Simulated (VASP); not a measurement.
# Sr2C (Fm-3m) in VASP: notebook

Aim: see how the results for Sr2C move with the level of theory and the settings. Levels: PBE-based screened hybrid with 40 % exact exchange, PBE-based screened hybrid with 10 % exact exchange. Tasks: single point.

Everything below comes from runs of VASP 6.6.1. Logs are shortened: lines on timing, memory, paths and dates and some standing lists are left out, and cuts for length are marked.

### 1 The cell of the first run

It takes space group Fm-3m (No. 225, cubic). The conventional cell has a = 6.720 Å, b = 6.720 Å, c = 6.720 Å, α = 90.00°, β = 90.00°, γ = 90.00°. C (site symmetry m-3m) has 8 Sr at 2.91 Å within 3.8 Å. Within 3.8 Å of Sr (site symmetry -43m) lie 4 C at 2.91 Å and 6 Sr at 3.36 Å.

### 2 Single point, PBE-based screened hybrid with 40 % exact exchange

Contents of POSCAR:

```
Sr2C
1.0
    0.0000000000      3.3601424449      3.3601424449
    3.3601424449      0.0000000000      3.3601424449
    3.3601424449      3.3601424449      0.0000000000
C Sr
1 2
Direct
    0.0000000000      0.0000000000      0.0000000000
    0.2500000000      0.2500000000      0.2500000000
    0.7500000000      0.7500000000      0.7500000000
```

Contents of INCAR.step1:

```
  PREC = Accurate
  ENCUT = 520
  EDIFF = 1E-5
  ISMEAR = -1
  SIGMA = 0.02
  LREAL = False
  LASPH = True
  NELM = 100
  ALGO = Normal
  ISIF = 2
  LWAVE = True
  LCHARG = False
  NBANDS = 19
  GGA = PE
```

Contents of INCAR.step2:

```
  PREC = Accurate
  ENCUT = 520
  EDIFF = 1E-6
  ISMEAR = -1
  SIGMA = 0.02
  LREAL = False
  LASPH = True
  NELM = 100
  ALGO = Normal
  ISIF = 2
  LWAVE = False
  LCHARG = False
  GGA = PE
  LHFCALC = True
  AEXX = 0.4
  HFSCREEN = 0.3
  PRECFOCK = Normal
  NBANDS = 19
  ISTART = 1
```

Contents of KPOINTS:

```
regular mesh
0
Gamma
  4 4 4
```

Potentials or basis: VASP PAW PBE potentials, release 64 (C, Sr_sv).

On the command line:

```sh
cat potpaw_PBE.64/C/POTCAR potpaw_PBE.64/Sr_sv/POTCAR > POTCAR
cp INCAR.step1 INCAR
mpirun -np 1 vasp_std > vasp.out
cp INCAR.step2 INCAR
mpirun -np 1 vasp_std > vasp.out
```

OUTCAR:

```text
PREC = Accurate
   ENCUT = 520
   EDIFF = 1E-6
   ISMEAR = -1
   LREAL = False
   LASPH = True
   NELM = 100
   ISIF = 2
   GGA = PE
   LHFCALC = True
   AEXX = 0.4
   HFSCREEN = 0.3
   PRECFOCK = Normal
   ISTART = 1

 ion  position               nearest neighbor table
   1  0.000  0.000  0.000-   2 2.91   3 2.91   3 2.91   3 2.91   3 2.91   2 2.91   2 2.91   2 2.91

   2  0.250  0.250  0.250-   1 2.91   1 2.91   1 2.91   1 2.91   3 3.36   3 3.36   3 3.36   3 3.36
                             3 3.36   3 3.36
   3  0.750  0.750  0.750-   1 2.91   1 2.91   1 2.91   1 2.91   2 3.36   2 3.36   2 3.36   2 3.36
                             2 3.36   2 3.36

  LATTYP: Found a face centered cubic cell.
 ALAT       =     6.7202848898

  Lattice vectors:

 A1 = (   0.0000000000,   3.3601424449,   3.3601424449)
 A2 = (   3.3601424449,   0.0000000000,   3.3601424449)
 A3 = (   3.3601424449,   3.3601424449,   0.0000000000)

Analysis of symmetry for initial positions (statically):
=====================================================================
 Subroutine PRICEL returns:
 Original cell was already a primitive cell.

 Routine SETGRP: Setting up the symmetry group for a
 face centered cubic supercell.

 Subroutine GETGRP returns: Found 48 space group operations
 (whereof 48 operations were pure point group operations)
 out of a pool of 48 trial point group operations.

The static configuration has the point symmetry O_h .

Analysis of symmetry for dynamics (positions and initial velocities):
=====================================================================
 Subroutine PRICEL returns:
 Original cell was already a primitive cell.

 Routine SETGRP: Setting up the symmetry group for a
 face centered cubic supercell.

 Subroutine GETGRP returns: Found 48 space group operations
 (whereof 48 operations were pure point group operations)
 out of a pool of 48 trial point group operations.

The dynamic configuration has the point symmetry O_h .

 Subroutine INISYM returns: Found 48 space group operations
 (whereof 48 operations are pure point group operations),
 and found     1 'primitive' translations

----------------------------------------------------------------------------------------

                                     Primitive cell

  volume of cell :      75.8758

  direct lattice vectors                    reciprocal lattice vectors
     0.000000000  3.360142445  3.360142445    -0.148803215  0.148803215  0.148803215
     3.360142445  0.000000000  3.360142445     0.148803215 -0.148803215  0.148803215
     3.360142445  3.360142445  0.000000000     0.148803215  0.148803215 -0.148803215

  length of vectors
     4.751959017  4.751959017  4.751959017     0.257734729  0.257734729  0.257734729

  position of ions in fractional coordinates (direct lattice)
     0.000000000  0.000000000  0.000000000
     0.250000000  0.250000000  0.250000000
     0.750000000  0.750000000  0.750000000

  ion indices of the primitive-cell ions
   primitive index   ion index
                 1           1
                 2           2
                 3           3

----------------------------------------------------------------------------------------

 KPOINTS: regular mesh

Automatic generation of k-mesh.
 Grid dimensions read from file:
 generate k-points for:    4    4    4

 Generating k-lattice:

  Cartesian coordinates                     Fractional coordinates (reciprocal lattice)
    -0.037200804  0.037200804  0.037200804     0.250000000  0.000000000  0.000000000
     0.037200804 -0.037200804  0.037200804     0.000000000  0.250000000  0.000000000
     0.037200804  0.037200804 -0.037200804     0.000000000  0.000000000  0.250000000

  Length of vectors
     0.064433682  0.064433682  0.064433682

  Shift w.r.t. Gamma in fractional coordinates (k-lattice)
     0.000000000  0.000000000  0.000000000

 Subroutine IBZKPT returns following result:
 ===========================================

 Found      8 irreducible k-points:

 Following reciprocal coordinates:
            Coordinates               Weight
  0.000000  0.000000  0.000000      1.000000
  0.250000  0.000000  0.000000      8.000000
  0.500000  0.000000  0.000000      4.000000
  0.250000  0.250000  0.000000      6.000000
  0.500000  0.250000  0.000000     24.000000
 -0.250000  0.250000  0.000000     12.000000
  0.500000  0.500000  0.000000      3.000000
 -0.250000  0.500000  0.250000      6.000000
   k-points           NKPTS =      8   k-points in BZ     NKDIM =     64   number of bands    NBANDS=     19
   number of dos      NEDOS =    301   number of ions     NIONS =      3
   total plane-waves  NPLWV =  46656
   dimension x,y,z NGX =    36 NGY =   36 NGZ =   36
   dimension x,y,z NGXF=    72 NGYF=   72 NGZF=   72
   ions per type =               1   2
   NGX,Y,Z   is equivalent  to a cutoff of  12.59, 12.59, 12.59 a.u.
   NGXF,Y,Z  is equivalent  to a cutoff of  25.19, 25.19, 25.19 a.u.
 SYSTEM =  unknown system
   PREC   = accura    normal or accurate (medium, high low for compatibility)
   ISTART =      1    job   : 0-new  1-cont  2-samecut
   ICHARG =      0    charge: 1-file 2-atom 10-const
   ISPIN  =      1    spin polarized calculation?
   LNONCOLLINEAR =      F non collinear calculations
   LSORBIT =      F    spin-orbit coupling
   LASPH  =      T    aspherical Exc in radial PAW
   ENCUT  =  520.0 eV  38.22 Ry    6.18 a.u.   8.84  8.84  8.84*2*pi/ulx,y,z
   NELM   =    100;   NELMIN=  2; NELMDL=  0     # of ELM steps
   EDIFF  = 0.1E-05   stopping-criterion for ELM
   LREAL  =      F    real-space projection
   EDIFFG = 0.1E-04   stopping-criterion for IOM
   NSW    =      0    number of steps for IOM
   IBRION =     -1    ionic relax: 0-MD 1-quasi-New 2-CG
   NFREE  =      0    steps in history (QN), initial steepest desc. (CG)
   ISIF   =      2    stress and relaxation
   ISYM   =      3    0-nonsym 1-usesym 2-fastsym
   POTIM  = 0.5000    time-step for ionic-motion
   TEBEG  =    0.0;   TEEND  =   0.0 temperature during run
   PSTRESS=    0.0 pullay stress
   NELECT =      24.0000    total number of electrons
   NUPDOWN=      -1.0000    fix difference up-down
   EMIN   =  10.00;   EMAX   =-10.00  energy-range for DOS
   EFERMI =   0.00;   METHOD = LEGACY
   ISMEAR =    -1;   SIGMA  =   0.02  broadening in eV -4-tet -1-fermi 0-gaus
   EFERMI_NEDOS =   21; number of points for ismear=-14 and -15
   IALGO  =     38    algorithm
   IMIX   =      1    mixing-type and parameters
     AMIX     =   0.40;   BMIX     =  1.00
     AMIX_MAG =   1.60;   BMIX_MAG =  1.00
  volume/ion in A,a.u.               =      25.29       170.68
  Fermi-wavevector in a.u.,A,eV,Ry     =   1.115435  2.107866 16.928301  1.244195
  Thomas-Fermi vector in A             =   2.252040
   LORBIT       =      0    0 simple, 1 ext, 2 COOP (PROOUT), +10 PAW based schemes
   GGA     = PE    functional components
   LHFCALC =     T    Hartree Fock is set to
   PRECFOCK=normal    Normal, Fast or Accurate (Low or Medium for compatibility)
   ENCUT4O =  -1.0   cutoff for four orbital integrals eV
   NKREDX  =     1    reduce k-point grid by
   NKREDY  =     1    reduce k-point grid by
   NKREDZ  =     1    reduce k-point grid by
   AEXX    =    0.4000 exact exchange contribution
   HFSCREEN=    0.3000 screening length (either q_TF or 0.3 A-1)
   HFSCREENC=   0.3000 screening length for correlation (either q_TF or 0.3 A-1)
   ENCUTFOCK=  -1.0 apply spherical cutoff to Coloumb kernel
   IVDW    =     0    specifies the selected vdW correction
   LEPSILON=     F    determine dielectric tensor
   LRPA    =     F    only Hartree local field effects (RPA)
 non-spin polarized calculation
  energy-cutoff  :      520.00
  volume of cell :       75.88
 maximum number of plane-waves:      2085
  NGX = 28; NGY = 28; NGZ = 28

 number of electron      24.0000000 magnetization

 Free energy of the ion-electron system (eV)
  ---------------------------------------------------
  ext. energy  EPLUGINS =         0.00000000
  ---------------------------------------------------
  free energy    TOTEN  =       -12.18665329 eV

  energy without entropy =      -12.18665295  energy(sigma->0) =      -12.18665312

 E-fermi :   2.8477     XC(G=0):  -6.9123

 val. band max:        2.5939502016   @ k =   0.5000   0.5000   0.0000
 cond. band min:       3.0915022136   @ k =   0.5000   0.5000   0.0000
 fundamental gap:      0.4975520120
 Fermi energy:         2.8477189101

 k-point     1 :       0.0000    0.0000    0.0000
  band No.  band energies     occupation
      1     -36.7810      2.00000
      2     -36.4860      2.00000
      3     -17.0216      2.00000
      4     -17.0216      2.00000
      5     -17.0216      2.00000
      6     -16.3397      2.00000
[... 11 lines left out ...]
     18       9.0777      0.00000
     19      11.7586      0.00000

 k-point     2 :       0.2500    0.0000    0.0000
  band No.  band energies     occupation
      1     -36.7362      2.00000
      2     -36.5275      2.00000
      3     -16.9814      2.00000
      4     -16.9388      2.00000
      5     -16.9388      2.00000
      6     -16.5237      2.00000
[... 11 lines left out ...]
     18       8.7456      0.00000
     19      10.3962      0.00000

 k-point     3 :       0.5000    0.0000    0.0000
  band No.  band energies     occupation
      1     -36.6302      2.00000
      2     -36.6302      2.00000
      3     -16.8536      2.00000
      4     -16.7879      2.00000
      5     -16.7255      2.00000
      6     -16.7255      2.00000
[... 11 lines left out ...]
     18       8.3597      0.00000
     19       8.4288      0.00000

 k-point     4 :       0.2500    0.2500    0.0000
  band No.  band energies     occupation
      1     -36.7293      2.00000
      2     -36.5326      2.00000
      3     -17.1131      2.00000
      4     -17.1131      2.00000
      5     -16.9171      2.00000
      6     -16.6001      2.00000
[... 11 lines left out ...]
     18       8.1912      0.00000
     19       8.8301      0.00000

 k-point     5 :       0.5000    0.2500    0.0000
  band No.  band energies     occupation
      1     -36.6637      2.00000
      2     -36.5942      2.00000
      3     -17.2343      2.00000
      4     -17.0914      2.00000
      5     -17.0586      2.00000
      6     -16.4065      2.00000
[... 11 lines left out ...]
     18       8.8804      0.00000
     19       9.6758      0.00000

 k-point     6 :      -0.2500    0.2500    0.0000
  band No.  band energies     occupation
      1     -36.6790      2.00000
      2     -36.5806      2.00000
      3     -17.2217      2.00000
      4     -16.8691      2.00000
      5     -16.7857      2.00000
      6     -16.6975      2.00000
[... 11 lines left out ...]
     18       8.2617      0.00000
     19       8.8470      0.00000

 k-point     7 :       0.5000    0.5000    0.0000
  band No.  band energies     occupation
      1     -36.6768      2.00000
      2     -36.5786      2.00000
      3     -17.4356      2.00000
      4     -17.2018      2.00000
      5     -17.2018      2.00000
      6     -16.2365      2.00000
[... 11 lines left out ...]
     18       9.0354      0.00000
     19       9.1594      0.00000

 k-point     8 :      -0.2500    0.5000    0.2500
  band No.  band energies     occupation
      1     -36.6280      2.00000
      2     -36.6280      2.00000
      3     -17.3549      2.00000
      4     -17.2870      2.00000
      5     -16.7389      2.00000
      6     -16.7389      2.00000
[... 11 lines left out ...]
     18       8.0325      0.00000
     19      10.2143      0.00000

------------------------ aborting loop because EDIFF is reached ----------------------------------------

  FORCE on cell =-STRESS in cart. coord.  units (eV):
  Direction    XX          YY          ZZ          XY          YZ          ZX
  --------------------------------------------------------------------------------------
  -------------------------------------------------------------------------------------
  Total        0.0871829      0.0871829      0.0871829     -0.0000000      0.0000000      0.0000000
  in kB        1.8409360      1.8409360      1.8409360     -0.0000000      0.0000000      0.0000000
  external PRESSURE =       1.8409360 kB  Pullay stress =       0.0000000 kB

 VOLUME and BASIS-vectors are now :
 -----------------------------------------------------------------------------
  energy-cutoff  :      520.00
  volume of cell :       75.88
      direct lattice vectors                 reciprocal lattice vectors
     0.000000000  3.360142445  3.360142445    -0.148803215  0.148803215  0.148803215
     3.360142445  0.000000000  3.360142445     0.148803215 -0.148803215  0.148803215
     3.360142445  3.360142445  0.000000000     0.148803215  0.148803215 -0.148803215

 POSITION                                       TOTAL-FORCE (eV/Angst)
 -----------------------------------------------------------------------------------
      0.00000      0.00000      0.00000        -0.000000     -0.000000      0.000000
      1.68007      1.68007      1.68007        -0.000000     -0.000000     -0.000000
      5.04021      5.04021      5.04021         0.000000      0.000000      0.000000
 -----------------------------------------------------------------------------------
    total drift:                               -0.000000     -0.000000     -0.000000

  FREE ENERGIE OF THE ION-ELECTRON SYSTEM (eV)
  ---------------------------------------------------
  free  energy   TOTEN  =       -12.1866532881 eV

  energy  without entropy=      -12.1866529454  energy(sigma->0) =      -12.18665312
```

Run time: 32 min. Hardware: 1 thread of Oxide Virtual Turin-like, shared host; peak memory 0.29 GiB.

What came out:

- Free energy: -12.1867 eV
- Pressure: 0.2 GPa
- Band gap on the k mesh: 0.50 eV

Caveat: the structure was generated, so it needn't be the stable form of Sr2C; the PAW data sets were made with another functional, which shifts forces and pressure a little. A k mesh can miss the band edges.

### 3 Single point, PBE-based screened hybrid with 10 % exact exchange

POSCAR is that of step 2.

Contents of INCAR.step1:

```
SYSTEM = Sr2C
PREC = Accurate ; ENCUT = 520
EDIFF = 1E-5 ; ISMEAR = -1
SIGMA = 0.02 ; LREAL = .FALSE.
LASPH = .TRUE. ; NELM = 80
ALGO = Normal ; ISIF = 2
LWAVE = .TRUE. ; LCHARG = .FALSE.
NBANDS = 19 ; GGA = PE
```

Contents of INCAR.step2:

```
SYSTEM = Sr2C
PREC = Accurate ; ENCUT = 520
EDIFF = 1E-7 ; ISMEAR = -1
SIGMA = 0.02 ; LREAL = .FALSE.
LASPH = .TRUE. ; NELM = 80
ALGO = Normal ; ISIF = 2
LWAVE = .FALSE. ; LCHARG = .FALSE.
GGA = PE ; LHFCALC = .TRUE.
AEXX = 0.1 ; HFSCREEN = 0.1
PRECFOCK = Normal ; NBANDS = 19
ISTART = 1
```

Contents of KPOINTS:

```
Automatic mesh
0
G
  4 4 4
  0 0 0
```

Potentials or basis: VASP PAW PBE potentials, release 64 (C, Sr_sv).

On the command line:

```sh
cat potpaw_PBE.64/C/POTCAR potpaw_PBE.64/Sr_sv/POTCAR > POTCAR
cp INCAR.step1 INCAR
mpirun -np 1 vasp_std > vasp.out
cp INCAR.step2 INCAR
mpirun -np 1 vasp_std > vasp.out
```

It took 30 min on 1 thread of Oxide Virtual Turin-like, shared host; peak memory 0.29 GiB.

Results (log left out):

```yaml
Free_energy: -11.1667 eV
Pressure: 0.6 GPa
Band_gap_on_the_k_mesh: 0.14 eV (least direct gap 0.17 eV)
```

Levels at points of the mesh, in eV from the valence-band top:
```
           k point  band 9  band 10  band 11  band 12  band 13  band 14  band 15  band 16
(0.00, 0.00, 0.00)   -8.72    -1.47    -1.47    -1.47     0.14     1.71     1.71     5.68
(0.50, 0.00, 0.00)   -8.17    -1.75    -0.61    -0.61     2.38     3.09     3.09     3.95
(0.50, 0.50, 0.00)   -8.09    -2.11     0.00     0.00     0.17     2.47     2.71     5.11
```

Caveat: the structure was generated, so it needn't be the stable form of Sr2C; the PAW data sets were made with another functional, which shifts forces and pressure a little.
